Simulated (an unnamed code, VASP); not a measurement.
# Two plane-wave programs on SnSe4

```xyz
5
Lattice="4.2301 0.0000 0.0000 -2.1150 3.6634 0.0000 0.0000 0.0000 8.8424" Properties=species:S:1:pos:R:3 pbc="T T T"
Sn    0.0000    0.0000    0.0000
Se    0.0000    0.0000    4.4212
Se    0.0000    0.0000    2.1981
Se    0.0000    0.0000    6.6443
Se    0.0000    2.4422    0.0000
```

Alike in both runs: task relaxation of cell and atoms; functional PBE; k mesh 6 × 6 × 2; occupations gaussian, width 0.1 eV; no spin polarisation.

|  | VASP | unnamed code |
| --- | --- | --- |
| version | VASP 6.6.1 | unnamed code |
| potentials or method | VASP PAW PBE potentials, release 64 (Sn_d, Se) | scalar-relativistic, plane waves, PAW |
| plane-wave cutoff (eV) | 600 | 420 |
| valence electrons in the cell | 38 | 78 |

The unnamed code gave:

```
gap on the k mesh at the Fermi level, each at its own relaxed structure (eV)  : none
relaxed volume (Å³/atom)                                                      : 40.46
relaxed length of the cell vector where the two differ most in proportion (Å) : 10.168
```

Q: What did VASP give for the same quantities?

A: gap on the k mesh at the Fermi level, each at its own relaxed structure (eV): none; relaxed volume (Å³/atom): 40.46; relaxed length of the cell vector where the two differ most in proportion (Å): 10.186.

A gap of «none» marks a metal or a gap that the smearing closes. VASP's potentials hold 38 valence electrons a cell and the unnamed code's 78, so a difference there can come from the potentials and not from the codes.

Noted on VASP's run: the volume moved by over 15 %.

Run times:

|  | VASP | unnamed code |
| --- | --- | --- |
| wall time | not given | 94 s |
| run on | 1 core | 1 thread |
| processor | Intel Xeon 6975P-C (Granite Rapids) | Intel Xeon at 2.5 GHz (Skylake/Cascade Lake) |
| launch command | `mpirun -np 1 vasp_std > vasp.out` | `dft run input.yaml --threads 1 --pin off --max-ram 2560MiB --backend cpu --events-out ev --progress --plain --runs-dir out` |

Each run was timed once on a shared host, so it is rough. The unnamed code's time covers its whole relaxation, of 6 steps. The unnamed code was a development build.
